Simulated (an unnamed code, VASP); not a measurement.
**PtSe2 in VASP and in the unnamed code**

```
Pt Se
1.0
     3.41215    0.00000    0.00000
    -1.70608    2.95501    0.00000
     0.00000    0.00000    6.02954
Pt Se
1 2
Direct
  0.00000 0.00000 0.00000
  0.33333 0.66667 0.25000
  0.66667 0.33333 0.75000
```

Alike in both runs: task single point; functional LDA; k mesh 18 × 18 × 10; occupations fermi-dirac, width 0.02 eV; no spin polarisation.

|  | VASP | unnamed code |
| --- | --- | --- |
| version | VASP 6.6.1 | unnamed code |
| potentials or method | VASP PAW LDA potentials, release 64 (Pt, Se) | scalar-relativistic, plane waves, PAW |
| plane-wave cutoff (eV) | 520 | 420 |
| valence electrons in the cell | 22 | 50 |

The unnamed code gave:

| Item | Value |
| --- | --- |
| gap on the k mesh at the Fermi level (eV) | none |
| pressure (GPa) | 5.4 |
| traceless stress, the component that is largest in VASP (GPa) | -9.80 |
| rms of the force components (eV/Å) | 0.264 |

Task: What did VASP give for the same quantities?

Result: gap on the k mesh at the Fermi level (eV): none; pressure (GPa): 5.8; traceless stress, the component that is largest in VASP (GPa): -9.73; rms of the force components (eV/Å): 0.233.

LDA's correlation is that of Perdew and Zunger in VASP and of Perdew and Wang (1992) in the unnamed code. Atom by atom the forces differ by 0.031 eV/Å (rms over components). A gap of «none» marks a metal or a gap that the smearing closes. VASP's potentials hold 22 valence electrons a cell and the unnamed code's 50, so a difference there can come from the potentials and not from the codes.

Neither program's run includes spin-orbit coupling.

Run times:

- unnamed code: 12 s of wall time on 1 thread of an AMD EPYC 9R14 (Zen 4), started by `dft run input.yaml --threads 1 --pin off --max-ram 2560MiB --backend cpu --events-out ev --progress --plain --runs-dir out`.

Each run was timed once on a host shared with other jobs, which can slow it. A time includes anything else that the run computed. The unnamed code was a development build.
